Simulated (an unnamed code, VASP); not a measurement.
Ta3TiN4: VASP beside the unnamed code

```xyz
8
Lattice="2.9427 0.0000 0.0000 -1.4714 2.5485 0.0000 0.0000 0.0000 11.3826" Properties=species:S:1:pos:R:3 pbc="T T T"
Ti    0.0000    1.6990    5.6913
Ta    0.0000    1.6990    0.0000
Ta    0.0000    1.6990    2.9021
Ta    0.0000    1.6990    8.4805
N     0.0000    0.0000    9.9401
N     0.0000    0.0000    1.4424
N     0.0000    0.0000    4.3012
N     0.0000    0.0000    7.0814
```

Alike in both runs: functional PBE; k mesh 12 × 12 × 4; occupations gaussian, width 0.1 eV; collinear spin.

The unnamed code relaxed the structure, and its values are those at the end. VASP's run is a single point on that final structure, the one shown.

|  | VASP | unnamed code |
| --- | --- | --- |
| version | VASP 6.6.1 | unnamed code |
| potentials or method | VASP PAW PBE potentials, release 64 (Ti_sv, Ta_pv, N), cutoff 520 eV | scalar-relativistic, plane waves, PAW |
| valence electrons in the cell | 65 | 71 |

VASP gave:

| Quantity | Value |
| --- | --- |
| gap on the k mesh at the Fermi level (eV) | none |
| pressure (GPa) | 0.6 |
| rms of the force components (eV/Å) | 0.006 |
| net moment per atom (μB) | 0.00 |

Task: Estimate the unnamed code's values.

Result: gap on the k mesh at the Fermi level (eV): none; pressure (GPa): 0.0; rms of the force components (eV/Å): 0.000; net moment per atom (μB): 0.00.

A gap of «none» marks a metal or a gap that the smearing closes. With one functional, cell and mesh, what is left measures potentials, basis and numerics. VASP's potentials hold 65 valence electrons a cell and the unnamed code's 71, so a difference there can come from the potentials and not from the codes. The unnamed code's warnings: seeded moment not kept.

Neither program's run includes spin-orbit coupling.

Cost of the runs:

- unnamed code: 10 min of wall time on 1 thread of an AMD EPYC (Zen 3), started by `dft run input.yaml --threads 1 --pin off --max-ram 2560MiB --backend cpu --events-out ev --progress --plain --runs-dir out`.

Each run was timed once on a shared host, so it is rough. The unnamed code's time covers its whole relaxation, of 6 steps. The unnamed code was a development build. These times show the scale of the cost.
